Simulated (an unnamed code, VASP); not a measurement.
**One calculation of InSb, two programs**

```
CELL_PARAMETERS angstrom
0.00000 3.27757 3.27757
3.27757 0.00000 3.27757
3.27757 3.27757 0.00000
ATOMIC_POSITIONS crystal
In 0.00000 0.00000 0.00000
Sb 0.75000 0.75000 0.75000
```

Alike in both runs: functional r2SCAN; k mesh 12 × 12 × 12; occupations tetrahedron; no spin polarisation.

The unnamed code relaxed the structure, and its values are those at the end. VASP's run is a single point on that final structure, the one shown.

|  | VASP | unnamed code |
| --- | --- | --- |
| version | VASP 6.6.1 | unnamed code |
| potentials or method | VASP PAW PBE potentials, release 64 (In_d, Sb) | PAW with the unnamed code's default frozen-core files, scalar-relativistic |
| plane-wave cutoff (eV) | 550 | 500 |
| valence electrons in the cell | 18 | 28 |

|  | VASP | unnamed code | unnamed code less VASP |
| --- | --- | --- | --- |
| gap on the k mesh at the Fermi level (eV) | 0.02 | 0.03 | +0.002 |
| pressure (GPa) | 0.0 | 0.0 | +0.01 |

VASP's potentials were made for PBE, not for r2SCAN. The functional is the same, so the differences come from potentials, cutoffs and numerics. VASP's potentials hold 18 valence electrons a cell and the unnamed code's 28, so a difference there can come from the potentials and not from the codes. The unnamed code's warnings: band table not solved further, forces under tetrahedra, tetrahedron derivatives may miss energy slope.

Neither program's run includes spin-orbit coupling.

Run times:

- unnamed code: 174 s of wall time on 1 thread of an Arm Neoverse V1, started by `dft run input.yaml --threads 1 --pin off --max-ram 2560MiB --backend cpu --events-out ev --progress --plain --runs-dir out`.

Each time is that of a single run on a shared host, so it is rough. The unnamed code's time covers its whole relaxation, of 5 steps. The unnamed code was a development build. These times show the scale of the cost.
